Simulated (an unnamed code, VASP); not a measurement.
## One calculation of MgSe, two programs

```xyz
2
Lattice="4.0830 0.0000 0.0000 -2.0415 3.5360 0.0000 0.0000 0.0000 28.0000" Properties=species:S:1:pos:R:3 pbc="T T T"
Mg    0.0000    2.3573   14.5000
Se    2.0415    1.1787   13.5000
```

Alike in both runs: task single point; functional PBE; dispersion D3(BJ); k mesh 6 × 6 × 1; occupations gaussian, width 0.02 eV; no spin polarisation.

```csv
,VASP,unnamed code
version,VASP 6.6.1,unnamed code
potentials or method,"VASP PAW PBE potentials, release 64 (Mg, Se)","scalar-relativistic, plane waves, PAW"
plane-wave cutoff (eV),520,420
valence electrons in the cell,8,26
```

VASP gave:

| Item | Value |
| --- | --- |
| gap on the k mesh at the Fermi level (eV) | 1.44 |
| least direct gap on the mesh (eV) | 1.44 |
| rms of the force components (eV/Å) | 0.754 |

What did the unnamed code give for the same quantities?

gap on the k mesh at the Fermi level (eV): 1.45; least direct gap on the mesh (eV): 1.45; rms of the force components (eV/Å): 0.746.

Atom by atom the forces differ by 0.008 eV/Å (rms over components). VASP's potentials hold 8 valence electrons a cell and the unnamed code's 26, so a difference there can come from the potentials and not from the codes.

Run times:

|  | VASP | unnamed code |
| --- | --- | --- |
| wall time | not given | 4.6 s |
| run on | 1 core | 1 thread |
| processor | Intel Xeon 8259CL | Arm Neoverse V1 |
| launch command | `mpirun -np 1 vasp_std > vasp.out` | `dft run input.yaml --threads 1 --pin off --max-ram 3072MiB --backend cpu --events-out ev --progress --plain --runs-dir out` |

Each run was timed once on a shared host, so it is rough. A run may also have computed things that aren't shown. The unnamed code was a development build. These times show the scale of the cost.
